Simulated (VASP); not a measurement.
## SiW3: relaxation of cell and atoms with r2SCAN

The system is SiW3.

```
Si W
1.0
    -2.60617    2.60617    2.60617
     2.60617   -2.60617    2.60617
     2.60617    2.60617   -2.60617
Si W
1 3
Direct
  0.00000 0.00000 0.00000
  0.50000 0.50000 0.00000
  0.50000 0.00000 0.50000
  0.00000 0.50000 0.50000
```

| Quantity | Value |
| --- | --- |
| Program | VASP 6.6.1 |
| Task | relaxation of cell and atoms |
| Functional | r2SCAN |
| Potentials or basis | VASP PAW PBE potentials, release 64 (Si, W_sv) |
| Cutoff | 600 eV |
| k mesh | 12 × 12 × 12 |
| Occupations | gaussian, width 0.1 eV |
| Spin | no spin polarisation |
| Dipole correction | no |
| Further INCAR settings | ALGO = Normal; EDIFF = 1e-06; IBRION = 2; EDIFFG = -0.005; NSW = 100; ISIF = 3 |

```yaml
Relaxed_volume: 17.42 Å³/atom
Relaxed_cell: a = 4.490 Å, b = 4.490 Å, c = 4.490 Å, α = 109.47°, β = 109.47°, γ = 109.47°
Space_group_after_relaxing_to_0.1_Å: Im-3m (No. 229)
Energy_gained_by_relaxing: 2.8 meV/atom
Ionic_steps: 3
Pressure_after_relaxing: 0.0 GPa
Band_gap_on_the_k_mesh: zero (bands 23 and 24 overlap by 1.73 eV)
```

Step by step:
| step | energy change (eV) | largest force (eV/Å) | pressure (GPa) | volume (Å³) |
| --- | --- | --- | --- | --- |
| 1 | 0.0000 | 0.0000 | -3.10 | 70.81 |
| 2 | 0.0404 | 0.0000 | 7.31 | 67.36 |
| 3 | -0.0110 | 0.0000 | -0.03 | 69.69 |

Final structure:
```yaml
crystal:
  lattice:
    - [-2.59246, 2.59246, 2.59246]
    - [2.59246, -2.59246, 2.59246]
    - [2.59246, 2.59246, -2.59246]
  atoms:
    - { symbol: Si, position: [0.00000, 0.00000, 0.00000] }
    - { symbol: W, position: [0.50000, 0.50000, 0.00000] }
    - { symbol: W, position: [0.50000, 0.00000, 0.50000] }
    - { symbol: W, position: [0.00000, 0.50000, 0.50000] }
```

Levels at points of the mesh, in eV from the Fermi level:
| k point | band 21 | band 22 | band 23 | band 24 | band 25 | band 26 |
| --- | --- | --- | --- | --- | --- | --- |
| (0.00, 0.00, 0.00) | -0.47 | -0.47 | 0.46 | 0.46 | 2.17 | 2.17 |
| (0.50, 0.00, 0.00) | -1.21 | -0.58 | -0.55 | -0.40 | -0.13 | 0.87 |
| (0.50, 0.50, 0.50) | -3.00 | -3.00 | 0.00 | 0.00 | 1.34 | 1.34 |

Wall time 33 min on 1 thread of Oxide Virtual Turin-like Processor, with other jobs on the host, peak memory 0.29 GiB.

Caveat: the PAW data sets were made with another functional, which shifts forces and pressure a little; spin-orbit coupling is left out, which moves the levels of the heavy elements.
